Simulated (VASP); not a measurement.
A run of VASP 6.6.1:

INCAR

```
PREC = Accurate
ENCUT = 600
EDIFF = 1E-7
ISMEAR = 0
SIGMA = 0.02
LREAL = F
LASPH = T
NELM = 60
ALGO = Normal
ISIF = 3
LWAVE = F
LCHARG = F
GGA = PE
IBRION = 2
NSW = 100
EDIFFG = -0.01
```

The input KPOINTS:

```
Automatic mesh
0
Gamma
  8 8 2
```

File POSCAR:

```
Be3TeSe2
1.0
    3.8220500712      0.0000000000      0.0000000000
    0.0000000000      3.8220500712      0.0000000000
    0.0000000000      0.0000000000     15.6866262072
Be Te Se
6 2 4
Direct
    0.5000000000      0.5000000000      0.1852463662
    0.0000000000      0.0000000000      0.3438476918
    0.5000000000      0.5000000000      0.5000000000
    0.0000000000      0.0000000000      0.6561523082
    0.5000000000      0.5000000000      0.8147536338
    0.0000000000      0.0000000000      0.0000000000
    0.0000000000      0.5000000000      0.0923066129
    0.5000000000      0.0000000000      0.9076933871
    0.5000000000      0.0000000000      0.2648217453
    0.0000000000      0.5000000000      0.4222000452
    0.5000000000      0.0000000000      0.5777999548
    0.0000000000      0.5000000000      0.7351782547
```

Potentials or basis: VASP PAW PBE potentials, release 64 (Be, Te, Se).

Launch:

```sh
$ cat potpaw_PBE.64/Be/POTCAR potpaw_PBE.64/Te/POTCAR potpaw_PBE.64/Se/POTCAR > POTCAR
$ mpirun -np 1 vasp_std > vasp.out
```

Hardware: 1 thread of AMD EPYC 9R45 96-Core Processor (Zen 5) (shared host).

Task: Estimate the wall time of this run.

Result: Wall time 16 min on 1 thread of AMD EPYC 9R45 96-Core Processor (Zen 5), with other jobs on the host, peak memory 0.52 GiB. Counts: scf iterations 95, k points 30, ion steps 12.
